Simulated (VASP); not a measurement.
# AlN in VASP: single point with PBE+D3(BJ)

Aim: the single point of AlN with PBE+D3(BJ).

All numbers are computed with VASP 6.6.1; they aren't measurements. Logs are shortened: lines on timing, memory, paths and dates and some standing lists are left out, and cuts for length are marked.

## 1. The cell of the first run

The cell holds a slab with vacuum, 4 atoms: a = 3.121 Å, b = 3.121 Å, c = 17.500 Å, α = 90.00°, β = 90.00°, γ = 120.00°.

## 2. Single point, PBE+D3(BJ)

The input, INCAR:

```
PREC = Accurate ; ENCUT = 520
EDIFF = 1E-6 ; ISMEAR = 0
SIGMA = 0.05 ; LREAL = F
LASPH = T ; NELM = 120
ALGO = Normal ; ISIF = 2
LWAVE = F ; LCHARG = F
LDIPOL = T ; IDIPOL = 3
DIPOL = 0.5 0.5 0.377 ; GGA = PE
IVDW = 12 ; NBANDS = 16
GGA_COMPAT = F ; NELMDL = -8
```

The input, KPOINTS:

```
regular mesh
0
Gamma
  9 9 1
```

The input, POSCAR:

```
AlN
1.0
    3.1210849957      0.0000000000      0.0000000000
   -1.5605424979      2.7029388937      0.0000000000
    0.0000000000      0.0000000000     17.5000000000
Al N
2 2
Direct
    0.3333333333      0.6666666667      0.2571428571
    0.3333333333      0.6666666667      0.4971428571
    0.6666666667      0.3333333333      0.2571428571
    0.6666666667      0.3333333333      0.4971428571
```

Potentials or basis: VASP PAW PBE potentials, release 64 (Al, N).

On the command line:

```bash
cat potpaw_PBE.64/Al/POTCAR potpaw_PBE.64/N/POTCAR > POTCAR
mpirun -np 1 vasp_std > vasp.out
```

OUTCAR:

```text
PREC = Accurate
   ENCUT = 520
   EDIFF = 1E-6
   ISMEAR = 0
   LREAL = F
   LASPH = T
   NELM = 120
   ISIF = 2
   GGA = PE
   IVDW = 12
   NELMDL = -8
 IVDW          = 12

 ion  position               nearest neighbor table
   1  0.333  0.667  0.257-   3 1.80   3 1.80   3 1.80
   2  0.333  0.667  0.497-   4 1.80   4 1.80   4 1.80
   3  0.667  0.333  0.257-   1 1.80   1 1.80   1 1.80
   4  0.667  0.333  0.497-   2 1.80   2 1.80   2 1.80

  LATTYP: Found a hexagonal cell.
 ALAT       =     3.1210849957
 C/A-ratio  =     5.6070244880

  Lattice vectors:

 A1 = (   3.1210849957,   0.0000000000,   0.0000000000)
 A2 = (  -1.5605424979,   2.7029388937,   0.0000000000)
 A3 = (   0.0000000000,   0.0000000000,  17.5000000000)

Analysis of symmetry for initial positions (statically):
=====================================================================
 Subroutine PRICEL returns:
 Original cell was already a primitive cell.

 Routine SETGRP: Setting up the symmetry group for a
 hexagonal supercell.

 Subroutine GETGRP returns: Found 12 space group operations
 (whereof  6 operations were pure point group operations)
 out of a pool of 24 trial point group operations.

The static configuration has the point symmetry C_3v.
 The point group associated with its full space group is D_3h.

Analysis of symmetry for dynamics (positions and initial velocities):
=====================================================================
 Subroutine PRICEL returns:
 Original cell was already a primitive cell.

 Routine SETGRP: Setting up the symmetry group for a
 hexagonal supercell.

 Subroutine GETGRP returns: Found 12 space group operations
 (whereof  6 operations were pure point group operations)
 out of a pool of 24 trial point group operations.

The dynamic configuration has the point symmetry C_3v.
 The point group associated with its full space group is D_3h.

 Subroutine INISYM returns: Found 12 space group operations
 (whereof  6 operations are pure point group operations),
 and found     1 'primitive' translations

----------------------------------------------------------------------------------------

                                     Primitive cell

  volume of cell :     147.6318

  direct lattice vectors                    reciprocal lattice vectors
     3.121084996  0.000000000  0.000000000     0.320401399  0.184983834  0.000000000
    -1.560542498  2.702938894  0.000000000     0.000000000  0.369967668  0.000000000
     0.000000000  0.000000000 17.500000000     0.000000000  0.000000000  0.057142857

  length of vectors
     3.121084996  3.121084996 17.500000000     0.369967668  0.369967668  0.057142857

  position of ions in fractional coordinates (direct lattice)
     0.333333333  0.666666667  0.257142857
     0.333333333  0.666666667  0.497142857
     0.666666667  0.333333333  0.257142857
     0.666666667  0.333333333  0.497142857

  ion indices of the primitive-cell ions
   primitive index   ion index
                 1           1
                 2           2
                 3           3
                 4           4

----------------------------------------------------------------------------------------

 KPOINTS: regular mesh

Automatic generation of k-mesh.
 Grid dimensions read from file:
 generate k-points for:    9    9    1

 Generating k-lattice:

  Cartesian coordinates                     Fractional coordinates (reciprocal lattice)
     0.035600155  0.020553759  0.000000000     0.111111111  0.000000000  0.000000000
     0.000000000  0.041107519  0.000000000     0.000000000  0.111111111  0.000000000
     0.000000000  0.000000000  0.057142857     0.000000000  0.000000000  1.000000000

  Length of vectors
     0.041107519  0.041107519  0.057142857

  Shift w.r.t. Gamma in fractional coordinates (k-lattice)
     0.000000000  0.000000000  0.000000000

 Subroutine IBZKPT returns following result:
 ===========================================

 Found     12 irreducible k-points:

 Following reciprocal coordinates:
            Coordinates               Weight
  0.000000  0.000000  0.000000      1.000000
  0.111111 -0.000000  0.000000      6.000000
  0.222222 -0.000000  0.000000      6.000000
  0.333333 -0.000000  0.000000      6.000000
  0.444444 -0.000000  0.000000      6.000000
  0.111111  0.111111  0.000000      6.000000
  0.222222  0.111111  0.000000     12.000000
  0.333333  0.111111  0.000000     12.000000
  0.444444  0.111111  0.000000      6.000000
  0.222222  0.222222  0.000000      6.000000
  0.333333  0.222222  0.000000     12.000000
  0.333333  0.333333  0.000000      2.000000
   k-points           NKPTS =     12   k-points in BZ     NKDIM =     12   number of bands    NBANDS=     16
   number of dos      NEDOS =    301   number of ions     NIONS =      4
   total plane-waves  NPLWV =  80640
   dimension x,y,z NGX =    24 NGY =   24 NGZ =  140
   dimension x,y,z NGXF=    48 NGYF=   48 NGZF=  280
   ions per type =               2   2
   NGX,Y,Z   is equivalent  to a cutoff of  12.78, 12.78, 13.30 a.u.
   NGXF,Y,Z  is equivalent  to a cutoff of  25.57, 25.57, 26.60 a.u.
 SYSTEM =  unknown system
   PREC   = accura    normal or accurate (medium, high low for compatibility)
   ISTART =      0    job   : 0-new  1-cont  2-samecut
   ICHARG =      2    charge: 1-file 2-atom 10-const
   ISPIN  =      1    spin polarized calculation?
   LNONCOLLINEAR =      F non collinear calculations
   LSORBIT =      F    spin-orbit coupling
   LASPH  =      T    aspherical Exc in radial PAW
   ENCUT  =  520.0 eV  38.22 Ry    6.18 a.u.   5.80  5.80 32.54*2*pi/ulx,y,z
   NELM   =    120;   NELMIN=  2; NELMDL= -8     # of ELM steps
   EDIFF  = 0.1E-05   stopping-criterion for ELM
   LREAL  =      F    real-space projection
   EDIFFG = 0.1E-04   stopping-criterion for IOM
   NSW    =      0    number of steps for IOM
   IBRION =     -1    ionic relax: 0-MD 1-quasi-New 2-CG
   NFREE  =      0    steps in history (QN), initial steepest desc. (CG)
   ISIF   =      2    stress and relaxation
   ISYM   =      2    0-nonsym 1-usesym 2-fastsym
   POTIM  = 0.5000    time-step for ionic-motion
   TEBEG  =    0.0;   TEEND  =   0.0 temperature during run
   PSTRESS=    0.0 pullay stress
   NELECT =      16.0000    total number of electrons
   NUPDOWN=      -1.0000    fix difference up-down
   EMIN   =  10.00;   EMAX   =-10.00  energy-range for DOS
   EFERMI =   0.00;   METHOD = LEGACY
   ISMEAR =     0;   SIGMA  =   0.05  broadening in eV -4-tet -1-fermi 0-gaus
   EFERMI_NEDOS =   21; number of points for ismear=-14 and -15
   IALGO  =     38    algorithm
   IMIX   =      4    mixing-type and parameters
     AMIX     =   0.40;   BMIX     =  1.00
     AMIX_MAG =   1.60;   BMIX_MAG =  1.00
  volume/ion in A,a.u.               =      36.91       249.07
  Fermi-wavevector in a.u.,A,eV,Ry     =   0.780527  1.474983  8.288984  0.609223
  Thomas-Fermi vector in A             =   1.883857
   LORBIT       =      0    0 simple, 1 ext, 2 COOP (PROOUT), +10 PAW based schemes
   GGA     = PE    functional components
   LHFCALC =     F    Hartree Fock is set to
   AEXX    =    0.0000 exact exchange contribution
   IVDW    =    12    specifies the selected vdW correction
   LEPSILON=     F    determine dielectric tensor
   LRPA    =     F    only Hartree local field effects (RPA)
 non-spin polarized calculation
 Gauss-broadening in eV      SIGMA  =   0.05
  energy-cutoff  :      520.00
  volume of cell :      147.63
 maximum number of plane-waves:      4006
 NGX is ok and might be reduce to    24
   NGX = 11   NGY = 11   NGZ = 65

 dipolmoment           0.000000      0.000000      0.000222 electrons x Angstroem

 number of electron      15.9999999 magnetization

 dipolmoment           0.000000      0.000000     -0.000001 electrons x Angstroem

 Free energy of the ion-electron system (eV)
  ---------------------------------------------------
  ext. energy  EPLUGINS =         0.00000000
  ---------------------------------------------------
  free energy    TOTEN  =       -27.72923196 eV

  energy without entropy =      -27.72923196  energy(sigma->0) =      -27.72923196

 E-fermi :  -1.7634     XC(G=0):  -4.3210

 val. band max:       -1.9864608184   @ k =   0.3333   0.3333   0.0000
 cond. band min:       0.4153301073   @ k =   0.0000   0.0000   0.0000
 fundamental gap:      2.4017909256
 Fermi energy:        -1.7634106087

 k-point     1 :       0.0000    0.0000    0.0000
  band No.  band energies     occupation
      1     -15.8173      2.00000
      2     -15.7800      2.00000
      3      -4.6860      2.00000
      4      -4.0664      2.00000
      5      -2.8146      2.00000
      6      -2.8146      2.00000
[... 8 lines left out ...]
     15       6.0941      0.00000
     16       8.1303      0.00000

 k-point     2 :       0.1111   -0.0000    0.0000
  band No.  band energies     occupation
      1     -15.6846      2.00000
      2     -15.6486      2.00000
      3      -4.5112      2.00000
      4      -3.9139      2.00000
      5      -3.4721      2.00000
      6      -3.4232      2.00000
[... 8 lines left out ...]
     15       6.2245      0.00000
     16       8.2244      0.00000

 k-point     3 :       0.2222   -0.0000    0.0000
  band No.  band energies     occupation
      1     -15.3200      2.00000
      2     -15.2879      2.00000
      3      -4.8008      2.00000
      4      -4.7293      2.00000
      5      -3.9904      2.00000
      6      -3.4531      2.00000
[... 8 lines left out ...]
     15       6.5644      0.00000
     16       7.5041      0.00000
[... 134 lines left out ...]
 k-point    11 :       0.3333    0.2222    0.0000
  band No.  band energies     occupation
      1     -14.3203      2.00000
      2     -14.3019      2.00000
      3      -6.4275      2.00000
      4      -6.3540      2.00000
      5      -4.8936      2.00000
      6      -4.8471      2.00000
[... 8 lines left out ...]
     15       7.1269      0.00000
     16       7.9725      0.00000

 k-point    12 :       0.3333    0.3333    0.0000
  band No.  band energies     occupation
      1     -14.2193      2.00000
      2     -14.2026      2.00000
      3      -5.9775      2.00000
      4      -5.9013      2.00000
      5      -5.7389      2.00000
      6      -5.6884      2.00000
[... 8 lines left out ...]
     15       7.0754      0.00000
     16       8.0070      0.00000

------------------------ aborting loop because EDIFF is reached ----------------------------------------

 vacuum level on the upper side and lower side of the slab       (xc-potential included)        -0.132        -0.133

 Edisp (eV)   -0.47728

 E8    (eV) :    -0.1900

  FORCE on cell =-STRESS in cart. coord.  units (eV):
  Direction    XX          YY          ZZ          XY          YZ          ZX
  --------------------------------------------------------------------------------------
  -------------------------------------------------------------------------------------
  Total      -0.16675    -0.16675    -0.19633     0.00000     0.00000     0.00000
  in kB      -1.80964    -1.80964    -2.13073     0.00000     0.00000     0.00000
  external pressure =       -1.92 kB  Pullay stress =        0.00 kB

 VOLUME and BASIS-vectors are now :
 -----------------------------------------------------------------------------
  energy-cutoff  :      520.00
  volume of cell :      147.63
      direct lattice vectors                 reciprocal lattice vectors
     3.121084996  0.000000000  0.000000000     0.320401399  0.184983834  0.000000000
    -1.560542498  2.702938894  0.000000000     0.000000000  0.369967668  0.000000000
     0.000000000  0.000000000 17.500000000     0.000000000  0.000000000  0.057142857

 POSITION                                       TOTAL-FORCE (eV/Angst)
 -----------------------------------------------------------------------------------
     -0.00000      1.80196      4.50000        -0.000000     -0.000000      0.052496
     -0.00000      1.80196      8.70000         0.000000     -0.000000     -0.052496
      1.56054      0.90098      4.50000        -0.000000      0.000000     -0.013399
      1.56054      0.90098      8.70000        -0.000000      0.000000      0.013399
 -----------------------------------------------------------------------------------
    total drift:                               -0.000002      0.000001     -0.000016

  FREE ENERGIE OF THE ION-ELECTRON SYSTEM (eV)
  ---------------------------------------------------
  free  energy   TOTEN  =       -28.2065158639 eV

  energy  without entropy=      -28.2065158639  energy(sigma->0) =      -28.20651586

 vacuum level on the upper side and lower side of the slab         3.117         3.117
```

Run time: 35 s. Hardware: 1 thread of Intel Xeon 8481C, shared host; peak memory 0.27 GiB.

Results:

* Free energy: -28.2065 eV
* Largest force: 0.052 eV/Å
* Band gap on the k mesh: 2.40 eV (least direct gap 3.22 eV)
* Dispersion energy per atom: -0.119 eV

Forces on the atoms (eV/Å):
```
Al   0.000  0.000  0.052
Al   0.000  0.000 -0.052
N    0.000  0.000 -0.013
N    0.000  0.000  0.013
```

Levels at points of the mesh, in eV from the valence-band top:
```csv
k point,band 5,band 6,band 7,band 8,band 9,band 10,band 11,band 12
"(0.00, 0.00, 0.00)",-0.83,-0.83,-0.82,-0.82,2.40,3.60,4.86,5.80
```
